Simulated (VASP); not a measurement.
# O2 in VASP: single point with LDA

Aim: the single point of O2 with LDA.

Everything below comes from runs of VASP 6.6.1. Logs are shortened: lines on timing, memory, paths and dates and some standing lists are left out, and cuts for length are marked.

## Step 1: The cell of the first run

The cell holds a cluster in a box, 2 atoms: a = 9.000 Å, b = 9.200 Å, c = 10.200 Å, α = 90.00°, β = 90.00°, γ = 90.00°.

## Step 2: Single point, LDA, collinear spin, ferromagnetic start

The input, INCAR:

```
PREC = Accurate
ENCUT = 600
EDIFF = 1E-6
ISMEAR = -1
SIGMA = 0.01
LREAL = False
LASPH = True
NELM = 200
ALGO = Normal
ISIF = 2
LWAVE = False
LCHARG = True
ISPIN = 2
MAGMOM = 1 1
LORBIT = 11
LELF = True
LVHAR = True
NBANDS = 17
GGA_COMPAT = False
```

The input, KPOINTS:

```
regular mesh
0
Gamma
  1 1 1
```

The input, POSCAR:

```
O
1.0
    9.0000000000      0.0000000000      0.0000000000
    0.0000000000      9.2000000000      0.0000000000
    0.0000000000      0.0000000000     10.2000000000
O
2
Direct
    0.5000000000      0.5000000000      0.4411814608
    0.5000000000      0.5000000000      0.5588185392
```

Potentials or basis: VASP PAW LDA potentials, release 64 (O).

Launch:

```sh
$ cat potpaw_LDA.64/O/POTCAR > POTCAR
$ mpirun -np 1 vasp_gam > vasp.out
```

OUTCAR:

```text
PREC = Accurate
   ENCUT = 600
   EDIFF = 1E-6
   ISMEAR = -1
   LREAL = False
   LASPH = True
   NELM = 200
   ISIF = 2
   ISPIN = 2
   LORBIT = 11

 ion  position               nearest neighbor table
   1  0.500  0.500  0.441-   2 1.20
   2  0.500  0.500  0.559-   1 1.20

  LATTYP: Found a simple orthorhombic cell.
 ALAT       =     9.0000000000
 B/A-ratio  =     1.0222222222
 C/A-ratio  =     1.1333333333

  Lattice vectors:

 A1 = (   9.0000000000,   0.0000000000,   0.0000000000)
 A2 = (   0.0000000000,   9.2000000000,   0.0000000000)
 A3 = (   0.0000000000,   0.0000000000,  10.2000000000)

Analysis of symmetry for initial positions (statically):
=====================================================================
 Subroutine PRICEL returns:
 Original cell was already a primitive cell.

 Routine SETGRP: Setting up the symmetry group for a
 simple orthorhombic supercell.

 Subroutine GETGRP returns: Found  8 space group operations
 (whereof  8 operations were pure point group operations)
 out of a pool of  8 trial point group operations.

The static configuration has the point symmetry D_2h.

Analysis of symmetry for dynamics (positions and initial velocities):
=====================================================================
 Subroutine PRICEL returns:
 Original cell was already a primitive cell.

 Routine SETGRP: Setting up the symmetry group for a
 simple orthorhombic supercell.

 Subroutine GETGRP returns: Found  8 space group operations
 (whereof  8 operations were pure point group operations)
 out of a pool of  8 trial point group operations.

The dynamic configuration has the point symmetry D_2h.

Analysis of structural, dynamic, and magnetic symmetry:
=====================================================================
 Subroutine PRICEL returns:
 Original cell was already a primitive cell.

 Routine SETGRP: Setting up the symmetry group for a
 simple orthorhombic supercell.

 Subroutine GETGRP returns: Found  8 space group operations
 (whereof  8 operations were pure point group operations)
 out of a pool of  8 trial point group operations.

The overall configuration has the point symmetry D_2h.

 Subroutine INISYM returns: Found  8 space group operations
 (whereof  8 operations are pure point group operations),
 and found     1 'primitive' translations

[... 89 lines left out ...]
     AMIX     =   0.40;   BMIX     =  1.00
     AMIX_MAG =   1.60;   BMIX_MAG =  1.00
  volume/ion in A,a.u.               =     422.28      2849.69
  Fermi-wavevector in a.u.,A,eV,Ry     =   0.396514  0.749303  2.139152  0.157223
  Thomas-Fermi vector in A             =   1.342713
   LORBIT       =     11    0 simple, 1 ext, 2 COOP (PROOUT), +10 PAW based schemes
   GGA     = CA    functional components
   LHFCALC =     F    Hartree Fock is set to
   AEXX    =    0.0000 exact exchange contribution
   IVDW    =     0    specifies the selected vdW correction
   LEPSILON=     F    determine dielectric tensor
   LRPA    =     F    only Hartree local field effects (RPA)
 spin polarized calculation
  energy-cutoff  :      600.00
  volume of cell :      844.56
 maximum number of plane-waves:     14100
 NGX is ok and might be reduce to    70

 number of electron      11.9999996 magnetization       1.9999999

 Free energy of the ion-electron system (eV)
  ---------------------------------------------------
  ext. energy  EPLUGINS =         0.00000000
  ---------------------------------------------------
  free energy    TOTEN  =       -10.46522247 eV

  energy without entropy =      -10.46522247  energy(sigma->0) =      -10.46522247

 E-fermi :  -6.4345     XC(G=0):  -0.6174

 val. band max:       -6.6785019341   @ k =   0.0000   0.0000   0.0000
 cond. band min:      -4.7127280194   @ k =   0.0000   0.0000   0.0000
 fundamental gap:      1.9657739147
 Fermi energy:        -6.4344507277

 spin component 1

 k-point     1 :       0.0000    0.0000    0.0000
  band No.  band energies     occupation
      1     -33.1478      1.00000
      2     -20.0303      1.00000
      3     -13.6454      1.00000
      4     -13.6454      1.00000
      5     -13.6304      1.00000
      6      -6.6785      1.00000
[... 9 lines left out ...]
     16       2.9429      0.00000
     17       2.9671      0.00000
 Fermi energy:        -6.4344507277

 spin component 2

 k-point     1 :       0.0000    0.0000    0.0000
  band No.  band energies     occupation
      1     -31.9306      1.00000
      2     -18.4105      1.00000
      3     -12.5346      1.00000
      4     -11.9997      1.00000
      5     -11.9997      1.00000
      6      -4.7127      0.00000
[... 9 lines left out ...]
     16       2.9962      0.00000
     17       3.0104      0.00000

------------------------ aborting loop because EDIFF is reached ----------------------------------------

  FORCE on cell =-STRESS in cart. coord.  units (eV):
  Direction    XX          YY          ZZ          XY          YZ          ZX
  --------------------------------------------------------------------------------------
  -------------------------------------------------------------------------------------
  Total       -0.0740455     -0.0748591      1.9919591      0.0000000      0.0000000      0.0000000
  in kB       -0.1404685     -0.1420119      3.7788573      0.0000000      0.0000000      0.0000000
  external PRESSURE =       1.1654590 kB  Pullay stress =       0.0000000 kB

 VOLUME and BASIS-vectors are now :
 -----------------------------------------------------------------------------
  energy-cutoff  :      600.00
  volume of cell :      844.56
      direct lattice vectors                 reciprocal lattice vectors
     9.000000000  0.000000000  0.000000000     0.111111111  0.000000000  0.000000000
     0.000000000  9.200000000  0.000000000     0.000000000  0.108695652  0.000000000
     0.000000000  0.000000000 10.200000000     0.000000000  0.000000000  0.098039216

 POSITION                                       TOTAL-FORCE (eV/Angst)
 -----------------------------------------------------------------------------------
      4.50000      4.60000      4.50005         0.000000     -0.000000     -1.746938
      4.50000      4.60000      5.69995         0.000000      0.000000      1.746938
 -----------------------------------------------------------------------------------
    total drift:                                0.000000      0.000000      0.000000

  FREE ENERGIE OF THE ION-ELECTRON SYSTEM (eV)
  ---------------------------------------------------
  free  energy   TOTEN  =       -10.4652224704 eV

  energy  without entropy=      -10.4652224704  energy(sigma->0) =      -10.46522247

 total charge

# of ion       s       p       d       tot
------------------------------------------
    1        1.599   3.323   0.000   4.922
    2        1.599   3.323   0.000   4.922
--------------------------------------------------
tot          3.198   6.646   0.000   9.844

 magnetization (x)

# of ion       s       p       d       tot
------------------------------------------
    1        0.008   0.795   0.000   0.803
    2        0.008   0.795   0.000   0.803
--------------------------------------------------
tot          0.016   1.590   0.000   1.605
```

OSZICAR:

```text
N       E                     dE             d eps       ncg     rms          rms(c)
DAV:   1     0.140552547902E+03    0.14055E+03   -0.31868E+03    76   0.451E+02
DAV:   2     0.293038589110E+02   -0.11125E+03   -0.10205E+03   119   0.825E+01
[... 13 lines left out ...]
DAV:  16    -0.104651740477E+02   -0.78894E-04   -0.20186E-06    68   0.459E-03    0.113E-03
DAV:  17    -0.104651984039E+02   -0.24356E-04   -0.47580E-07    69   0.226E-03    0.589E-04
DAV:  18    -0.104652130693E+02   -0.14665E-04   -0.22690E-07    78   0.156E-03    0.403E-04
DAV:  19    -0.104652202133E+02   -0.71440E-05   -0.13172E-07    78   0.116E-03    0.179E-04
DAV:  20    -0.104652217688E+02   -0.15554E-05   -0.22331E-08    78   0.509E-04    0.120E-04
DAV:  21    -0.104652224704E+02   -0.70164E-06   -0.23655E-08    70   0.480E-04
   1 F= -.10465222E+02 E0= -.10465222E+02  d E =-.127862E-10  mag=     2.0000
```

Wall time 3.4 min (1 thread of Intel Xeon 8481C, shared host); peak memory 0.74 GiB.

Results:

| Quantity | Value |
| --- | --- |
| Free energy | -10.4652 eV |
| Largest force | 1.747 eV/Å |
| Net moment | 2.00 μB per cell |
| Site moments | O +0.80 μB |
| Valence electrons inside the program's atomic spheres | O 4.92 |

Forces on the atoms (eV/Å):
```
O    0.000  0.000 -1.747
O    0.000  0.000  1.747
```

Caveat: the standard files for N, O and F lose accuracy on very short bonds.
